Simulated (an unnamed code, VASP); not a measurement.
Al2ClF in VASP and in the unnamed code

```
Al Cl F
1.0
    -0.79179    0.00822   -2.92192
     2.84379   -4.24272    0.77372
    -8.52556   -4.27539   -2.31571
Al Cl F
4 2 2
Direct
  0.00186 0.58082 0.86069
  0.00200 0.08081 0.36068
  0.99785 0.91922 0.63927
  0.99792 0.41918 0.13929
  0.00000 0.49995 0.50006
  0.00010 0.99998 0.00002
  0.00010 0.25004 0.75000
  0.00018 0.75000 0.24999
```

Change from the starting cell: cell x2, atoms moved at random (sigma 0.05 Å) and cell strained at random (1.5 %), then relaxed without symmetry.

Alike in both runs: functional PBE; k mesh 8 × 4 × 2; occupations gaussian, width 0.2 eV; no spin polarisation.

The unnamed code relaxed the structure, and its values are those at the end. VASP's run is a single point on that final structure, the one shown.

|  | VASP | unnamed code |
| --- | --- | --- |
| version | VASP 6.6.1 | unnamed code |
| potentials or method | VASP PAW PBE potentials, release 64 (Al, Cl, F), cutoff 520 eV | scalar-relativistic, plane waves, PAW |
| valence electrons in the cell | 40 | 40 |

The unnamed code gave:

```
gap on the k mesh at the Fermi level (eV) : none
pressure (GPa)                            : 0.1
rms of the force components (eV/Å)        : 0.004
```

Q: Which values does VASP return?

A: gap on the k mesh at the Fermi level (eV): none; pressure (GPa): -0.1; rms of the force components (eV/Å): 0.005.

A gap of «none» marks a metal or a gap that the smearing closes.

Run times:

- unnamed code: 123 s of wall time on 1 thread of an Intel Xeon Platinum 8488C (Sapphire Rapids), started by `dft run input.yaml --threads 1 --pin off --max-ram 2560MiB --backend cpu --events-out ev --progress --plain --runs-dir out`.

Each run was timed once on a shared host, so it is rough. The unnamed code's time covers its whole relaxation, of 14 steps. The unnamed code was a development build.
